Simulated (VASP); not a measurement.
A run of VASP 6.6.1:

The input INCAR:

```
PREC     = Accurate       # precision mode
ENCUT    = 520            # plane-wave cutoff, eV
EDIFF    = 1E-6           # SCF threshold, eV
ISMEAR   = -1             # smearing method
SIGMA    = 0.08           # smearing width, eV
LREAL    = F              # projectors in reciprocal space
LASPH    = T              # aspherical terms in the spheres
NELM     = 60             # most SCF steps
ALGO     = Normal         # electronic algorithm
ISIF     = 2              # what is computed and relaxed
LWAVE    = F              # write WAVECAR
LCHARG   = T              # write CHGCAR
LDIPOL   = T            
IDIPOL   = 3            
DIPOL    = 0.5 0.5 0.500
GGA      = PE             # functional
LELF     = T              # ELF
LVHAR    = T            
LVACPOTAV= T            
NBANDS   = 44             # bands
```

Contents of KPOINTS:

```
Automatic mesh
0
Gamma
  12 12 1
```

Contents of POSCAR:

```
TiN
1.0
    3.0032769431      0.0000000000      0.0000000000
    0.0000000000      3.0032769431      0.0000000000
    0.0000000000      0.0000000000     22.3709000000
Ti N
4 4
Direct
    0.0000000000      0.0000000000      0.3632675570
    0.5000000000      0.5000000000      0.4543757899
    0.0000000000      0.0000000000      0.5456242112
    0.5000000000      0.5000000000      0.6367324420
    0.5000000000      0.5000000000      0.3556782734
    0.0000000000      0.0000000000      0.4513974293
    0.5000000000      0.5000000000      0.5486025707
    0.0000000000      0.0000000000      0.6443217254
```

Potentials or basis: VASP PAW PBE potentials, release 64 (Ti_sv, N).

Command:

```bash
$ cat potpaw_PBE.64/Ti_sv/POTCAR potpaw_PBE.64/N/POTCAR > POTCAR
$ mpirun -np 1 vasp_std > vasp.out
```

Hardware: 1 thread of Intel Xeon 8259CL (shared host).

Estimate the wall time of this run.

Wall time 11 min on 1 thread of Intel Xeon 8259CL (shared host), peak memory 0.41 GiB. Counts: scf iterations 26, k points 28.
